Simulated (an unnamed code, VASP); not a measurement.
# SnO in VASP and in the unnamed code

INCAR

```
SYSTEM = SnO
PREC = Accurate
ENCUT = 1000
EDIFF = 1E-6
ISMEAR = 0
SIGMA = 0.05
LREAL = .False.
LASPH = .True.
NELM = 120
ALGO = Normal
ISIF = 2
LWAVE = .False.
LCHARG = .False.
LDIPOL = .True.
IDIPOL = 3
DIPOL = 0.5 0.5 0.394
GGA = PE
IVDW = 12
NBANDS = 50
GGA_COMPAT = .False.
NELMDL = -8
```

The input KPOINTS:

```
Automatic mesh
0
Gamma
  7 7 1
  0 0 0
```

File POSCAR:

```
SnO
1.0
    3.8201636883      0.0000000000      0.0000000000
    0.0000000000      3.8201636883      0.0000000000
    0.0000000000      0.0000000000     22.2260802162
Sn O
4 4
Direct
    0.7500000000      0.2500000000      0.2024648501
    0.2500000000      0.7500000000      0.3087831971
    0.6250000000      1.2500000000      0.4797535150
    1.1250000000      0.7500000000      0.5860718620
    0.2500000000      0.2500000000      0.2556240236
    0.7500000000      0.7500000000      0.2556240236
    1.1250000000      1.2500000000      0.5329126885
    0.6250000000      0.7500000000      0.5329126885
```

Input for the unnamed code:

```yaml
crystal:
  lattice:
    - [3.8201636883, 0.0, 0.0]
    - [0.0, 3.8201636883, 0.0]
    - [0.0, 0.0, 22.2260802162]
  atoms:
    - { symbol: Sn, position: [0.75, 0.25, 0.2024648501] }
    - { symbol: O, position: [0.25, 0.25, 0.2556240236] }
    - { symbol: O, position: [0.75, 0.75, 0.2556240236] }
    - { symbol: Sn, position: [0.25, 0.75, 0.3087831971] }
    - { symbol: Sn, position: [0.625, 1.25, 0.479753515] }
    - { symbol: O, position: [1.125, 1.25, 0.5329126885] }
    - { symbol: O, position: [0.625, 0.75, 0.5329126885] }
    - { symbol: Sn, position: [1.125, 0.75, 0.586071862] }
basis:
  ecutwfc: 420
kpoints:
  mp_grid: { grid: [7, 7, 1] }
hamiltonian:
  xc: pbe
  pseudopotentials: { kind: paw, paw: { folder: soft_1 } }
  dispersion: d3bj
scf:
  occupations: { method: gaussian, width: 0.05 }
output:
  forces: true
  eigenvalues: true
efield:
  axis: 3
  dipole_correction: true
  ramp_width: 0.04
```

Alike in both runs: task single point; functional PBE; dispersion D3(BJ); k mesh 7 × 7 × 1; occupations gaussian, width 0.05 eV; no spin polarisation.

|  | VASP | unnamed code |
| --- | --- | --- |
| version | VASP 6.6.1 | unnamed code |
| potentials or method | VASP PAW PBE potentials, release 64 (Sn_d, O_h) | scalar-relativistic, plane waves, PAW |
| plane-wave cutoff (eV) | 1000 | 420 |
| valence electrons in the cell | 80 | 80 |

The unnamed code gave:

- gap on the k mesh at the Fermi level (eV): 2.47
- least direct gap on the mesh (eV): 2.56
- rms of the force components (eV/Å): 0.030

**Question.** Which values does VASP return?

**Answer.** gap on the k mesh at the Fermi level (eV): 2.46; least direct gap on the mesh (eV): 2.51; rms of the force components (eV/Å): 0.056.

Cost of the runs:

|  | VASP | unnamed code |
| --- | --- | --- |
| wall time | not given | 16 s |
| run on | 1 core | 2 threads |
| processor | Intel Xeon Platinum 8559C (Emerald Rapids) | Arm Neoverse V2 |
| launch command | `mpirun -np 1 vasp_std > vasp.out` | `dft run input.yaml --threads 2 --pin off --max-ram 6144MiB --backend cpu --events-out ev --progress --plain --runs-dir out` |

Each run was timed once on a shared host, so it is rough. A run may also have computed things that aren't shown. The unnamed code was a development build.
